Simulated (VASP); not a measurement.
# Fe (C2/c) in VASP: single point with BLYP

Aim: the single point of Fe with BLYP.

All numbers are computed with VASP 6.6.1; they aren't measurements. Logs are shortened: lines on timing, memory, paths and dates and some standing lists are left out, and cuts for length are marked.

## (1) The cell of the first run

The typed cell holds 2 atoms: a = 4.257 Å, b = 4.257 Å, c = 2.492 Å, α = 98.32°, β = 98.32°, γ = 146.21°.

## (2) Single point, BLYP

The input, INCAR:

```
PREC     = Accurate       # precision mode
ENCUT    = 520            # plane-wave cutoff, eV
EDIFF    = 1E-7           # SCF threshold, eV
ISMEAR   = -1             # smearing method
SIGMA    = 0.1            # smearing width, eV
LREAL    = F              # projectors in reciprocal space
LASPH    = T              # aspherical terms in the spheres
NELM     = 80             # most SCF steps
ALGO     = Normal         # electronic algorithm
ISIF     = 2              # what is computed and relaxed
LWAVE    = F              # write WAVECAR
LCHARG   = F              # write CHGCAR
GGA      = B5             # functional
ALDAX    = 1.0          
AGGAX    = 1.0          
AGGAC    = 1.0          
ALDAC    = 0.0          
ISYM     = 0            
NBANDS   = 15             # bands
```

The input, KPOINTS:

```
regular mesh
0
Gamma
  14 14 10
```

The input, POSCAR:

```
Fe
1.0
   -2.8804064539      2.8795663023      1.2372263393
    2.8795663023     -2.8804064539      1.2372263393
    1.5286292297      1.5286292297     -1.2387650783
Fe
2
Direct
    0.9999838025      0.0000161975      0.0000000000
    0.7500161975      0.2499838025      0.5000000000
```

Potentials or basis: VASP PAW PBE potentials, release 64 (Fe).

Command:

```sh
cat potpaw_PBE.64/Fe/POTCAR > POTCAR
mpirun -np 1 vasp_std > vasp.out
```

OUTCAR:

```text
PREC = Accurate
   ENCUT = 520
   EDIFF = 1E-7
   ISMEAR = -1
   LREAL = F
   LASPH = T
   NELM = 80
   ISIF = 2
   GGA = B5
   ISYM = 0

 ion  position               nearest neighbor table
   1  1.000  0.000  0.000-   2 2.39   2 2.39   2 2.39   2 2.39   2 2.96   2 2.96   2 2.96   2 2.96

   2  0.750  0.250  0.500-   1 2.39   1 2.39   1 2.39   1 2.39   1 2.96   1 2.96   1 2.96   1 2.96

IMPORTANT INFORMATION: All symmetrisations will be switched off!
NOSYMM: (Re-)initialisation of all symmetry stuff for point group C_1.

----------------------------------------------------------------------------------------

                                     Primitive cell

  volume of cell :      21.7812

  direct lattice vectors                    reciprocal lattice vectors
    -2.880406454  2.879566302  1.237226339     0.076987720  0.250599652  0.404240999
     2.879566302 -2.880406454  1.237226339     0.250599652  0.076987720  0.404240999
     1.528629230  1.528629230 -1.238765078     0.327180458  0.327180458  0.000222175

  length of vectors
     4.256685617  4.256685617  2.491576522     0.481807099  0.481807099  0.462703094

  position of ions in fractional coordinates (direct lattice)
     0.999983802  0.000016198  0.000000000
     0.750016198  0.249983802  0.500000000

  ion indices of the primitive-cell ions
   primitive index   ion index
                 1           1
                 2           2

----------------------------------------------------------------------------------------

 KPOINTS: regular mesh

Automatic generation of k-mesh.
 Grid dimensions read from file:
 generate k-points for:   14   14   10

 Generating k-lattice:

  Cartesian coordinates                     Fractional coordinates (reciprocal lattice)
     0.005499123  0.017899975  0.028874357     0.071428571  0.000000000  0.000000000
     0.017899975  0.005499123  0.028874357     0.000000000  0.071428571  0.000000000
     0.032718046  0.032718046  0.000022218     0.000000000  0.000000000  0.100000000

  Length of vectors
     0.034414793  0.034414793  0.046270309

  Shift w.r.t. Gamma in fractional coordinates (k-lattice)
     0.000000000  0.000000000  0.000000000

 Subroutine IBZKPT returns following result:
 ===========================================

 Found    984 irreducible k-points:

 Following reciprocal coordinates:
            Coordinates               Weight
  0.000000  0.000000  0.000000      1.000000
  0.071429  0.000000 -0.000000      2.000000
 -0.000000 -0.071429  0.000000      2.000000
  0.142857  0.000000 -0.000000      2.000000
 -0.000000 -0.142857  0.000000      2.000000
  0.214286  0.000000 -0.000000      2.000000
[... 16 lines left out ...]
  0.357143  0.071429 -0.000000      2.000000
 -0.071429 -0.357143  0.000000      2.000000
 [... further k-points ...]
   k-points           NKPTS =    984   k-points in BZ     NKDIM =    984   number of bands    NBANDS=     15
   number of dos      NEDOS =    301   number of ions     NIONS =      2
   total plane-waves  NPLWV =  20480
   dimension x,y,z NGX =    32 NGY =   32 NGZ =   20
   dimension x,y,z NGXF=    64 NGYF=   64 NGZF=   40
   ions per type =               2
   NGX,Y,Z   is equivalent  to a cutoff of  12.50, 12.50, 13.34 a.u.
   NGXF,Y,Z  is equivalent  to a cutoff of  25.00, 25.00, 26.69 a.u.
 SYSTEM =  unknown system
   PREC   = accura    normal or accurate (medium, high low for compatibility)
   ISTART =      0    job   : 0-new  1-cont  2-samecut
   ICHARG =      2    charge: 1-file 2-atom 10-const
   ISPIN  =      1    spin polarized calculation?
   LNONCOLLINEAR =      F non collinear calculations
   LSORBIT =      F    spin-orbit coupling
   LASPH  =      T    aspherical Exc in radial PAW
   ENCUT  =  520.0 eV  38.22 Ry    6.18 a.u.   7.91  7.91  4.63*2*pi/ulx,y,z
   NELM   =     80;   NELMIN=  2; NELMDL= -5     # of ELM steps
   EDIFF  = 0.1E-06   stopping-criterion for ELM
   LREAL  =      F    real-space projection
   EDIFFG = 0.1E-05   stopping-criterion for IOM
   NSW    =      0    number of steps for IOM
   IBRION =     -1    ionic relax: 0-MD 1-quasi-New 2-CG
   NFREE  =      0    steps in history (QN), initial steepest desc. (CG)
   ISIF   =      2    stress and relaxation
   ISYM   =      0    0-nonsym 1-usesym 2-fastsym
   POTIM  = 0.5000    time-step for ionic-motion
   TEBEG  =    0.0;   TEEND  =   0.0 temperature during run
   PSTRESS=    0.0 pullay stress
   NELECT =      16.0000    total number of electrons
   NUPDOWN=      -1.0000    fix difference up-down
   EMIN   =  10.00;   EMAX   =-10.00  energy-range for DOS
   EFERMI =   0.00;   METHOD = LEGACY
   ISMEAR =    -1;   SIGMA  =   0.10  broadening in eV -4-tet -1-fermi 0-gaus
   EFERMI_NEDOS =   21; number of points for ismear=-14 and -15
   IALGO  =     38    algorithm
   IMIX   =      4    mixing-type and parameters
     AMIX     =   0.40;   BMIX     =  1.00
     AMIX_MAG =   1.60;   BMIX_MAG =  1.00
  volume/ion in A,a.u.               =      10.89        73.49
  Fermi-wavevector in a.u.,A,eV,Ry     =   1.477137  2.791384 29.687007  2.181933
  Thomas-Fermi vector in A             =   2.591578
   LORBIT       =      0    0 simple, 1 ext, 2 COOP (PROOUT), +10 PAW based schemes
   GGA     = B5    functional components
   LHFCALC =     F    Hartree Fock is set to
   AEXX    =    0.0000 exact exchange contribution
   IVDW    =     0    specifies the selected vdW correction
   LEPSILON=     F    determine dielectric tensor
   LRPA    =     F    only Hartree local field effects (RPA)
 non-spin polarized calculation
  energy-cutoff  :      520.00
  volume of cell :       21.78
 maximum number of plane-waves:       600
   NGX = 15   NGY = 15   NGZ =  9

 number of electron      15.9999993 magnetization

 Free energy of the ion-electron system (eV)
  ---------------------------------------------------
  ext. energy  EPLUGINS =         0.00000000
  ---------------------------------------------------
  free energy    TOTEN  =       -13.79292144 eV

  energy without entropy =      -13.65450919  energy(sigma->0) =      -13.72371531

 E-fermi :   6.6814     XC(G=0): -12.7609

 val. band max:        6.6813677781   @ k =  -0.4286   0.2857   0.5000
 cond. band min:       6.6814162862   @ k =  -0.0000   0.2143  -0.3000
 fundamental gap:      0.0000485080
 Fermi energy:         6.6813951349

 k-point     1 :       0.0000    0.0000    0.0000
  band No.  band energies     occupation
      1      -1.6588      2.00000
      2       2.2677      2.00000
      3       4.7413      2.00000
      4       5.1579      2.00000
      5       5.4619      1.99999
      6       5.4760      1.99999
      7       5.7890      1.99973
      8       5.8522      1.99950
      9       6.7115      0.85081
     10       6.7674      0.59459
     11       7.0786      0.03696
     12       7.6254      0.00016
     13      14.4384      0.00000
     14      28.6976      0.00000
     15      31.0438      0.00000

 k-point     2 :       0.0714    0.0000   -0.0000
  band No.  band energies     occupation
      1      -1.4607      2.00000
      2       2.3898      2.00000
      3       4.7732      2.00000
      4       5.1899      2.00000
      5       5.4050      1.99999
      6       5.4485      1.99999
      7       5.7470      1.99983
      8       5.8958      1.99923
      9       5.9388      1.99881
     10       6.6806      1.00416
     11       7.3853      0.00175
     12       8.3062      0.00000
     13      14.5230      0.00000
     14      28.3314      0.00000
     15      29.8253      0.00000

 k-point     3 :      -0.0000   -0.0714    0.0000
  band No.  band energies     occupation
      1      -1.4607      2.00000
      2       2.3898      2.00000
      3       4.7732      2.00000
      4       5.1899      2.00000
      5       5.4050      1.99999
      6       5.4485      1.99999
      7       5.7470      1.99983
      8       5.8958      1.99923
      9       5.9388      1.99881
     10       6.6806      1.00416
     11       7.3853      0.00175
     12       8.3062      0.00000
     13      14.5230      0.00000
     14      28.3314      0.00000
     15      29.8253      0.00000

 k-point     4 :       0.1429    0.0000   -0.0000
  band No.  band energies     occupation
      1      -0.8855      2.00000
      2       2.7127      2.00000
      3       4.6593      2.00000
      4       4.9853      2.00000
      5       5.1534      2.00000
      6       5.3437      2.00000
      7       5.5941      1.99996
      8       5.8384      1.99956
      9       6.0987      1.99412
     10       6.5911      1.42317
     11       7.3954      0.00158
     12       9.4630      0.00000
     13      14.8259      0.00000
     14      26.4882      0.00000
     15      27.4486      0.00000
[... 307 lines left out ...]
 k-point    22 :      -0.0714   -0.2857    0.0000
  band No.  band energies     occupation
      1       1.8244      2.00000
      2       3.0361      2.00000
      3       3.1951      2.00000
      4       4.5317      2.00000
      5       4.8455      2.00000
      6       5.7086      1.99988
      7       6.3283      1.94310
      8       6.9672      0.10855
      9       7.1590      0.01672
     10       7.2369      0.00771
     11       7.3670      0.00210
     12      12.7632      0.00000
     13      15.7326      0.00000
     14      18.8238      0.00000
     15      19.8189      0.00000

 k-point    23 :       0.3571    0.0714   -0.0000
  band No.  band energies     occupation
      1       2.2457      2.00000
      2       2.8371      2.00000
      3       3.0681      2.00000
      4       4.4206      2.00000
      5       5.2124      2.00000
      6       5.6754      1.99991
      7       6.6973      0.92073
      8       7.2022      0.01089
      9       7.4624      0.00081
     10       7.6395      0.00014
     11       8.0087      0.00000
     12      12.7741      0.00000
     13      14.4182      0.00000
     14      18.2408      0.00000
     15      19.8277      0.00000

 k-point    24 :      -0.0714   -0.3571    0.0000
  band No.  band energies     occupation
      1       2.2457      2.00000
      2       2.8371      2.00000
      3       3.0681      2.00000
      4       4.4206      2.00000
      5       5.2124      2.00000
      6       5.6754      1.99991
      7       6.6973      0.92073
      8       7.2022      0.01089
      9       7.4624      0.00081
     10       7.6395      0.00014
     11       8.0087      0.00000
     12      12.7741      0.00000
     13      14.4182      0.00000
     14      18.2408      0.00000
     15      19.8277      0.00000

 [... further k-points ...]

------------------------ aborting loop because EDIFF is reached ----------------------------------------

  FORCE on cell =-STRESS in cart. coord.  units (eV):
  Direction    XX          YY          ZZ          XY          YZ          ZX
  --------------------------------------------------------------------------------------
  -------------------------------------------------------------------------------------
  Total       -0.0030481     -0.0030483      0.0244352      0.0074859      0.0007384      0.0007383
  in kB       -0.2242125     -0.2242247      1.7973990      0.5506450      0.0543130      0.0543095
  external PRESSURE =       0.4496539 kB  Pullay stress =       0.0000000 kB

 VOLUME and BASIS-vectors are now :
 -----------------------------------------------------------------------------
  energy-cutoff  :      520.00
  volume of cell :       21.78
      direct lattice vectors                 reciprocal lattice vectors
    -2.880406454  2.879566302  1.237226339     0.076987720  0.250599652  0.404240999
     2.879566302 -2.880406454  1.237226339     0.250599652  0.076987720  0.404240999
     1.528629230  1.528629230 -1.238765078     0.327180458  0.327180458  0.000222175

 POSITION                                       TOTAL-FORCE (eV/Angst)
 -----------------------------------------------------------------------------------
     -2.88031      2.87947      1.23723        -0.000200      0.000200     -0.000000
     -0.67619      2.20398      0.61784         0.000200     -0.000200      0.000000
 -----------------------------------------------------------------------------------
    total drift:                               -0.000002      0.000002     -0.000000

  FREE ENERGIE OF THE ION-ELECTRON SYSTEM (eV)
  ---------------------------------------------------
  free  energy   TOTEN  =       -13.7929214366 eV

  energy  without entropy=      -13.6545091920  energy(sigma->0) =      -13.72371531
```

Run time: 4.4 min. Hardware: 1 thread of Intel Xeon Platinum 8259CL at 2.50GHz (Skylake/Cascade Lake), shared host; peak memory 0.39 GiB.

What came out:

* Free energy: -13.7929 eV
* Pressure: 0.0 GPa
* Band gap on the k mesh: zero (bands 8 and 9 overlap by 1.78 eV)

Caveat: the PAW data sets were made with another functional, which shifts forces and pressure a little; the run has no spin polarisation.
